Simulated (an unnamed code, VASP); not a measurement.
# Two plane-wave programs on TiNi

Contents of INCAR:

```
SYSTEM = TiNi
ALGO = Normal
EDIFF = 1E-6
ENCUT = 520
GGA = PS
ISIF = 2
ISMEAR = 0
LASPH = .TRUE.
LCHARG = .TRUE.
LELF = .TRUE.
LREAL = .FALSE.
LVHAR = .TRUE.
LWAVE = .FALSE.
NBANDS = 18
NELM = 60
PREC = Accurate
SIGMA = 0.1
```

The input KPOINTS:

```
k-points
0
G
  18 18 18
  0 0 0
```

The input POSCAR:

```
TiNi
1.0
    3.1045601944      0.0000000000      0.0000000000
    0.0000000000      3.1045601944      0.0000000000
    0.0000000000      0.0000000000      3.1045601944
Ti Ni
1 1
Direct
    0.5000000000      0.5000000000      0.5000000000
    0.0000000000      0.0000000000      0.0000000000
```

Input for the unnamed code:

```yaml
crystal:
  lattice:
    - [3.1045601944, 0.0, 0.0]
    - [0.0, 3.1045601944, 0.0]
    - [0.0, 0.0, 3.1045601944]
  atoms:
    - { symbol: Ti, position: [0.5, 0.5, 0.5] }
    - { symbol: Ni, position: [0.0, 0.0, 0.0] }
basis:
  ecutwfc: 420
kpoints:
  mp_grid: { grid: [18, 18, 18] }
hamiltonian:
  xc: pbesol
scf:
  occupations: { method: gaussian, width: 0.1 }
output:
  forces: true
  stress: true
  eigenvalues: true
  write_density: true
  write_potential: true
  elf: true
  volumetric_format: npy
```

Change from the starting cell: equal strain along all axes, cell held, atoms relaxed: +4.5 %.

Alike in both runs: task single point; functional PBEsol; k mesh 18 × 18 × 18; occupations gaussian, width 0.1 eV; no spin polarisation.

```csv
,VASP,unnamed code
version,VASP 6.6.1,unnamed code
potentials or method,"VASP PAW PBE potentials, release 64 (Ti_sv, Ni), cutoff 520 eV","scalar-relativistic, plane waves, PAW"
valence electrons in the cell,22,30
```

|  | VASP | unnamed code | unnamed code less VASP |
| --- | --- | --- | --- |
| gap on the k mesh at the Fermi level (eV) | none | none | - |
| pressure (GPa) | -17.5 | -17.6 | -0.09 |

VASP's potentials were made for PBE, not for PBEsol. A gap of «none» marks a metal or a gap that the smearing closes. The functional is the same, so the differences come from potentials, cutoffs and numerics. VASP's potentials hold 22 valence electrons a cell and the unnamed code's 30, so a difference there can come from the potentials and not from the codes.

Cost of the runs:

|  | unnamed code | VASP |
| --- | --- | --- |
| wall time | 4.3 s | not given |
| run on | 1 thread | 1 core |
| processor | Intel Xeon 6975P-C (Granite Rapids) | AMD EPYC 7R13 |
| launch command | `dft run input.yaml --threads 1 --pin off --max-ram 2560MiB --backend cpu --events-out ev --progress --plain --runs-dir out` | `mpirun -np 1 vasp_std > vasp.out` |

Each time is that of a single run on a host shared with other jobs, which can slow it. A run may also have computed things that aren't shown. The unnamed code was a development build. These times show the scale of the cost.
